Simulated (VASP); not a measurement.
# Na3Rh (P3m1) in VASP: relaxation of cell and atoms with PBE

Aim: the relaxation of cell and atoms of Na3Rh with PBE.

All numbers are computed with VASP 6.6.1; they aren't measurements. Logs are shortened: lines on timing, memory, paths and dates and some standing lists are left out, and cuts for length are marked.

### Step 1. The cell of the first run

Symmetry: P3m1, No. 156, trigonal system. The conventional cell has a = 4.711 Å, b = 4.711 Å, c = 5.940 Å, α = 90.00°, β = 90.00°, γ = 120.00°. Na (site symmetry m) has 4 Na at 2.26 to 2.45 Å within 3.0 Å. Rh (site symmetry 3m) has 6 Na at 3.12 to 3.46 Å within 4.1 Å.

The cell was generated, and may not be a known phase.

### Step 2. Relaxation of cell and atoms, PBE

Contents of INCAR:

```
ALGO     = Fast           # electronic algorithm
EDIFF    = 1E-6           # SCF threshold, eV
EDIFFG   = -0.04          # ionic threshold
ENCUT    = 600            # plane-wave cutoff, eV
GGA      = PE             # functional
IBRION   = 2              # ionic algorithm
ISIF     = 3              # what is computed and relaxed
ISMEAR   = 0              # smearing method
LASPH    = True           # aspherical terms in the spheres
LCHARG   = False          # write CHGCAR
LREAL    = False          # projectors in reciprocal space
LWAVE    = False          # write WAVECAR
NELM     = 60             # most SCF steps
NSW      = 90             # ionic steps
PREC     = Accurate       # precision mode
SIGMA    = 0.1            # smearing width, eV
```

Contents of KPOINTS:

```
k-points
0
Gamma
  6 6 4
```

Contents of POSCAR:

```
Na3Rh
1.0
    4.7111332500      0.0000000000      0.0000000000
   -2.3555666300      4.0799610800      0.0000000000
    0.0000000000      0.0000000000      5.9399716000
Na Rh
3 1
Direct
    0.1600441300      0.8399558700      0.4564600400
    0.1600441300      0.3200882700      0.4564600400
    0.6799117300      0.8399558700      0.4564600400
    0.3333333300      0.6666666700      0.9250780800
```

Potentials or basis: VASP PAW PBE potentials, release 64 (Na_pv, Rh_pv).

Run with:

```sh
$ cat potpaw_PBE.64/Na_pv/POTCAR potpaw_PBE.64/Rh_pv/POTCAR > POTCAR
$ mpirun -np 1 vasp_std > vasp.out
```

OUTCAR:

```text
EDIFF = 1E-6
   EDIFFG = -0.04
   ENCUT = 600
   GGA = PE
   IBRION = 2
   ISIF = 3
   ISMEAR = 0
   LASPH = True
   LREAL = False
   NELM = 60
   NSW = 90
   PREC = Accurate

 ion  position               nearest neighbor table
   1  0.160  0.840  0.456-   3 2.26   2 2.26   3 2.45   2 2.45
   2  0.160  0.320  0.456-   3 2.26   1 2.26   3 2.45   1 2.45
   3  0.680  0.840  0.456-   1 2.26   2 2.26   1 2.45   2 2.45
   4  0.333  0.667  0.925-

  LATTYP: Found a hexagonal cell.
 ALAT       =     4.7111332500
 C/A-ratio  =     1.2608371033

  Lattice vectors:

 A1 = (   4.7111332500,   0.0000000000,   0.0000000000)
 A2 = (  -2.3555666300,   4.0799610800,   0.0000000000)
 A3 = (   0.0000000000,   0.0000000000,   5.9399716000)

Analysis of symmetry for initial positions (statically):
=====================================================================
 Subroutine PRICEL returns:
 Original cell was already a primitive cell.

 Routine SETGRP: Setting up the symmetry group for a
 hexagonal supercell.

 Subroutine GETGRP returns: Found  6 space group operations
 (whereof  6 operations were pure point group operations)
 out of a pool of 24 trial point group operations.

The static configuration has the point symmetry C_3v.

Analysis of symmetry for dynamics (positions and initial velocities):
=====================================================================
 Subroutine PRICEL returns:
 Original cell was already a primitive cell.

 Routine SETGRP: Setting up the symmetry group for a
 hexagonal supercell.

 Subroutine GETGRP returns: Found  6 space group operations
 (whereof  6 operations were pure point group operations)
 out of a pool of 24 trial point group operations.

The dynamic configuration has the point symmetry C_3v.

 Subroutine INISYM returns: Found  6 space group operations
 (whereof  6 operations are pure point group operations),
 and found     1 'primitive' translations

----------------------------------------------------------------------------------------

                                     Primitive cell

  volume of cell :     114.1736

  direct lattice vectors                    reciprocal lattice vectors
     4.711133250  0.000000000  0.000000000     0.212263153  0.122550189  0.000000000
    -2.355566630  4.079961080  0.000000000     0.000000000  0.245100377  0.000000000
     0.000000000  0.000000000  5.939971600     0.000000000  0.000000000  0.168350973

  length of vectors
     4.711133250  4.711133257  5.939971600     0.245100378  0.245100377  0.168350973

  position of ions in fractional coordinates (direct lattice)
     0.160044130  0.839955870  0.456460040
     0.160044130  0.320088270  0.456460040
     0.679911730  0.839955870  0.456460040
     0.333333330  0.666666670  0.925078080

  ion indices of the primitive-cell ions
   primitive index   ion index
                 1           1
                 2           2
                 3           3
                 4           4

----------------------------------------------------------------------------------------

 KPOINTS: k-points

Automatic generation of k-mesh.
 Grid dimensions read from file:
 generate k-points for:    6    6    4

 Generating k-lattice:

  Cartesian coordinates                     Fractional coordinates (reciprocal lattice)
     0.035377192  0.020425031  0.000000000     0.166666667  0.000000000  0.000000000
     0.000000000  0.040850063  0.000000000     0.000000000  0.166666667  0.000000000
     0.000000000  0.000000000  0.042087743     0.000000000  0.000000000  0.250000000

  Length of vectors
     0.040850063  0.040850063  0.042087743

  Shift w.r.t. Gamma in fractional coordinates (k-lattice)
     0.000000000  0.000000000  0.000000000

 Subroutine IBZKPT returns following result:
 ===========================================

 Found     24 irreducible k-points:

 Following reciprocal coordinates:
            Coordinates               Weight
  0.000000  0.000000  0.000000      1.000000
  0.166667  0.000000  0.000000      6.000000
  0.333333  0.000000  0.000000      6.000000
  0.500000  0.000000  0.000000      3.000000
  0.166667  0.166667  0.000000      6.000000
  0.333333  0.166667  0.000000     12.000000
[... 16 lines left out ...]
  0.333333  0.166667  0.500000     12.000000
  0.333333  0.333333  0.500000      2.000000
   k-points           NKPTS =     24   k-points in BZ     NKDIM =     24   number of bands    NBANDS=     22
   number of dos      NEDOS =    301   number of ions     NIONS =      4
   total plane-waves  NPLWV =  76800
   dimension x,y,z NGX =    40 NGY =   40 NGZ =   48
   dimension x,y,z NGXF=    80 NGYF=   80 NGZF=   96
   ions per type =               3   1
   NGX,Y,Z   is equivalent  to a cutoff of  14.12, 14.12, 13.43 a.u.
   NGXF,Y,Z  is equivalent  to a cutoff of  28.23, 28.23, 26.87 a.u.
 SYSTEM =  unknown system
   PREC   = accura    normal or accurate (medium, high low for compatibility)
   ISTART =      0    job   : 0-new  1-cont  2-samecut
   ICHARG =      2    charge: 1-file 2-atom 10-const
   ISPIN  =      1    spin polarized calculation?
   LNONCOLLINEAR =      F non collinear calculations
   LSORBIT =      F    spin-orbit coupling
   LASPH  =      T    aspherical Exc in radial PAW
   ENCUT  =  600.0 eV  44.10 Ry    6.64 a.u.   9.41  9.41 11.86*2*pi/ulx,y,z
   NELM   =     60;   NELMIN=  2; NELMDL= -5     # of ELM steps
   EDIFF  = 0.1E-05   stopping-criterion for ELM
   LREAL  =      F    real-space projection
   EDIFFG = -.4E-01   stopping-criterion for IOM
   NSW    =     90    number of steps for IOM
   IBRION =      2    ionic relax: 0-MD 1-quasi-New 2-CG
   NFREE  =      1    steps in history (QN), initial steepest desc. (CG)
   ISIF   =      3    stress and relaxation
   ISYM   =      2    0-nonsym 1-usesym 2-fastsym
   POTIM  = 0.5000    time-step for ionic-motion
   TEBEG  =    0.0;   TEEND  =   0.0 temperature during run
   PSTRESS=    0.0 pullay stress
   NELECT =      36.0000    total number of electrons
   NUPDOWN=      -1.0000    fix difference up-down
   EMIN   =  10.00;   EMAX   =-10.00  energy-range for DOS
   EFERMI =   0.00;   METHOD = LEGACY
   ISMEAR =     0;   SIGMA  =   0.10  broadening in eV -4-tet -1-fermi 0-gaus
   EFERMI_NEDOS =   21; number of points for ismear=-14 and -15
   IALGO  =     68    algorithm
   IMIX   =      4    mixing-type and parameters
     AMIX     =   0.40;   BMIX     =  1.00
     AMIX_MAG =   1.60;   BMIX_MAG =  1.00
  volume/ion in A,a.u.               =      28.54       192.62
  Fermi-wavevector in a.u.,A,eV,Ry     =   1.114261  2.105649 16.892700  1.241578
  Thomas-Fermi vector in A             =   2.250855
   LORBIT       =      0    0 simple, 1 ext, 2 COOP (PROOUT), +10 PAW based schemes
   GGA     = PE    functional components
   LHFCALC =     F    Hartree Fock is set to
   AEXX    =    0.0000 exact exchange contribution
   IVDW    =     0    specifies the selected vdW correction
   LEPSILON=     F    determine dielectric tensor
   LRPA    =     F    only Hartree local field effects (RPA)
 conjugate gradient relaxation of ions
 non-spin polarized calculation
 RMM-DIIS sequential band-by-band and
 Gauss-broadening in eV      SIGMA  =   0.10
  energy-cutoff  :      600.00
  volume of cell :      114.17
 maximum number of plane-waves:      3863
 NGX is ok and might be reduce to    40
   NGX = 19   NGY = 19   NGZ = 23

--------------------------------------- Ionic step        1  -------------------------------------------

 number of electron      35.9999999 magnetization

 Free energy of the ion-electron system (eV)
  ---------------------------------------------------
  ext. energy  EPLUGINS =         0.00000000
  ---------------------------------------------------
  free energy    TOTEN  =        -4.15528839 eV

  energy without entropy =       -4.12874893  energy(sigma->0) =       -4.14201866

------------------------ aborting loop because EDIFF is reached ----------------------------------------

  FORCE on cell =-STRESS in cart. coord.  units (eV):
  Direction    XX          YY          ZZ          XY          YZ          ZX
  --------------------------------------------------------------------------------------
  -------------------------------------------------------------------------------------
  Total        8.1149433      8.1149433     -7.4751224     -0.0000000     -0.0000000      0.0000000
  in kB      113.8754991    113.8754994   -104.8970114     -0.0000001     -0.0000000      0.0000000
  external PRESSURE =      40.9513291 kB  Pullay stress =       0.0000000 kB
[... 95 lines left out ...]
  FREE ENERGIE OF THE ION-ELECTRON SYSTEM (eV)
  ---------------------------------------------------
  free  energy   TOTEN  =        -7.5657968707 eV

  energy  without entropy=       -7.5394711962  energy(sigma->0) =       -7.55263403

 E-fermi :  -0.0537     XC(G=0):  -5.9335

 val. band max:       -0.0846841058   @ k =   0.1667   0.0000   0.0000
 cond. band min:      -0.0212537951   @ k =   0.5000   0.0000   0.2500
 fundamental gap:      0.0634303107
 Fermi energy:        -0.0536680187

 k-point     1 :       0.0000    0.0000    0.0000
  band No.  band energies     occupation
      1     -44.4577      2.00000
      2     -44.2736      2.00000
      3     -44.2735      2.00000
      4     -24.3195      2.00000
      5     -24.3112      2.00000
      6     -24.3111      2.00000
[... 574 lines left out ...]
      6     -24.3177      2.00000
[... 14 lines left out ...]
     21       2.3318      0.00000
     22       2.6720      0.00000

[... ionic steps 4 to 22 ...]

--------------------------------------- Ionic step       23  -------------------------------------------

 number of electron      35.9999990 magnetization

------------------------ aborting loop because EDIFF is reached ----------------------------------------

  FORCE on cell =-STRESS in cart. coord.  units (eV):
  Direction    XX          YY          ZZ          XY          YZ          ZX
  --------------------------------------------------------------------------------------
  -------------------------------------------------------------------------------------
  Total       -0.2409471     -0.2409471      0.2000187      0.0000000      0.0000000      0.0000000
  in kB       -2.8023131     -2.8023131      2.3262988      0.0000000      0.0000000      0.0000000
  external PRESSURE =      -1.0927758 kB  Pullay stress =       0.0000000 kB
[... 61 lines left out ...]
  energy  without entropy=       -8.8097369086  energy(sigma->0) =       -8.82328456

--------------------------------------- Ionic step       25  -------------------------------------------

 number of electron      36.0000009 magnetization

 Free energy of the ion-electron system (eV)
  ---------------------------------------------------
  ext. energy  EPLUGINS =         0.00000000
  ---------------------------------------------------
  free energy    TOTEN  =        -8.83786202 eV

  energy without entropy =       -8.81144649  energy(sigma->0) =       -8.82465426

 E-fermi :   0.4916     XC(G=0):  -6.6679

 val. band max:        0.4316623328   @ k =   0.3333   0.0000   0.2500
 cond. band min:       0.5495679990   @ k =   0.1667   0.1667   0.2500
 fundamental gap:      0.1179056661
 Fermi energy:         0.4916334452

 k-point     1 :       0.0000    0.0000    0.0000
  band No.  band energies     occupation
      1     -44.6655      2.00000
      2     -44.3411      2.00000
      3     -44.3411      2.00000
      4     -23.8454      2.00000
      5     -23.8453      2.00000
      6     -23.8316      2.00000
[... 620 lines left out ...]
  FREE ENERGIE OF THE ION-ELECTRON SYSTEM (eV)
  ---------------------------------------------------
  free  energy   TOTEN  =        -8.8378620194 eV

  energy  without entropy=       -8.8114464932  energy(sigma->0) =       -8.82465426

 reached required accuracy - stopping structural energy minimisation
```

Wall time 12 min (1 thread of Intel Xeon 6975P-C (Granite Rapids), shared host); peak memory 0.33 GiB.

What came out:

| Property | Result |
| --- | --- |
| Free energy | -8.8379 eV |
| Relaxed volume | 34.25 Å³/atom |
| Relaxed cell | a = 7.435 Å, b = 7.435 Å, c = 2.862 Å, α = 90.00°, β = 90.00°, γ = 120.00° |
| Space group after relaxing (to 0.1 Å) | P-6m2 (No. 187) |
| Energy gained by relaxing | 1170.6 meV/atom |
| Ionic steps | 25 |
| Pressure after relaxing | 0.0 GPa |
| Largest force after relaxing | 0.012 eV/Å |
| Band gap on the k mesh | zero (bands 18 and 19 overlap by 2.43 eV) |

Forces in eV/Å, atoms in the order of the input:
```
Na   0.002 -0.001 -0.004
Na   0.000  0.002 -0.004
Na  -0.002 -0.001 -0.004
Rh   0.000  0.000  0.012
```

Step by step:
```tsv
step	energy change (eV)	largest force (eV/Å)	pressure (GPa)	volume (Å³)
1	0.0000	0.9258	4.10	114.17
2	-1.8928	0.2826	2.09	125.21
3	-3.4105	0.9505	2.01	138.45
4	-3.5676	1.1272	2.69	140.77
5	-3.4404	2.0803	6.14	139.86
6	-3.5871	0.1345	-5.90	195.95
7	-4.1998	0.6842	-0.36	170.56
8	-4.2006	0.7253	-0.18	169.23
9	-4.3036	0.6505	0.37	164.35
10	-4.3725	0.5411	0.80	157.21
11	-4.3783	0.4893	0.82	154.18
12	-4.4538	0.1496	-0.24	159.77
13	-4.4572	0.0808	-0.47	161.14
14	-4.5038	0.0883	-0.43	157.76
15	-4.6230	0.1282	-0.15	147.11
16	-4.3349	0.0375	2.42	123.54
17	-4.6489	0.1208	-0.08	144.10
18	-4.6640	0.1239	0.50	134.11
19	-4.6755	0.1289	0.15	138.92
20	-4.6770	0.1264	0.24	137.57
21	-4.6768	0.1239	0.23	137.06
22	-4.6745	0.0750	-0.56	138.63
23	-4.6805	0.0357	-0.11	137.76
24	-4.6815	0.0322	0.14	136.45
25	-4.6826	0.0118	0.03	137.00
```

Final structure:
```cif
data_structure
_symmetry_space_group_name_H-M 'P 1'
_symmetry_Int_Tables_number 1
_cell_length_a 7.4346
_cell_length_b 7.4346
_cell_length_c 2.8621
_cell_angle_alpha 90.000
_cell_angle_beta 90.000
_cell_angle_gamma 120.000
_cell_volume 137.00
loop_
_atom_site_label
_atom_site_type_symbol
_atom_site_fract_x
_atom_site_fract_y
_atom_site_fract_z
_atom_site_occupancy
Na1 Na 0.14605 0.85395 0.44905 1
Na2 Na 0.14605 0.29211 0.44905 1
Na3 Na 0.70789 0.85395 0.44905 1
Rh1 Rh 0.33333 0.66667 0.94732 1
```

Caveat: the volume moved by over 15 % at a fixed basis, so the end points are rough.

The gap in the log of VASP goes by the Fermi energy; the results here count the filled bands.